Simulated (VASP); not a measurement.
Here is a VASP 6.6.1 calculation.

File INCAR:

```
PREC     = Accurate       # precision mode
ENCUT    = 520            # plane-wave cutoff, eV
EDIFF    = 1E-7           # SCF threshold, eV
ISMEAR   = -1             # smearing method
SIGMA    = 0.02           # smearing width, eV
LREAL    = F              # projectors in reciprocal space
LASPH    = T              # aspherical terms in the spheres
NELM     = 60             # most SCF steps
ALGO     = Normal         # electronic algorithm
ISIF     = 2              # what is computed and relaxed
LWAVE    = F              # write WAVECAR
LCHARG   = F              # write CHGCAR
LDIPOL   = T            
IDIPOL   = 3            
DIPOL    = 0.5 0.5 0.292
GGA      = PE             # functional
NBANDS   = 20             # bands
```

The input KPOINTS:

```
Automatic mesh
0
Gamma
  12 12 1
```

The input POSCAR:

```
WS2
1.0
    3.1167062074      0.0000000000      0.0000000000
   -1.5583531037      2.6991467517      0.0000000000
    0.0000000000      0.0000000000     30.8325707176
W S
1 2
Direct
    0.3333333333      0.6666666667      0.2918991116
    0.6666666667      0.3333333333      0.3431911602
    0.6666666667      0.3333333333      0.2406070629
```

Potentials or basis: VASP PAW PBE potentials, release 64 (W_sv, S).

Run with:

```console
$ cat potpaw_PBE.64/W_sv/POTCAR potpaw_PBE.64/S/POTCAR > POTCAR
$ mpirun -np 1 vasp_std > vasp.out
```

(1) What does it give for the band gap on the k mesh?

(2) What does it give for the largest force?

## Answers

(1) 1.96 eV (least direct gap 2.10 eV).

(2) 0.315 eV/Å.

Caveat: the cell differs from its parent crystal (strain -2.0%); spin-orbit coupling is left out, which moves the levels of the heavy elements.

Time and hardware: the PBE single point behind this (3 atoms in its input) needed 1.9 min of wall time on one MPI rank of Intel Xeon Platinum 8559C (Emerald Rapids). The host was shared with other jobs, which can slow a run.
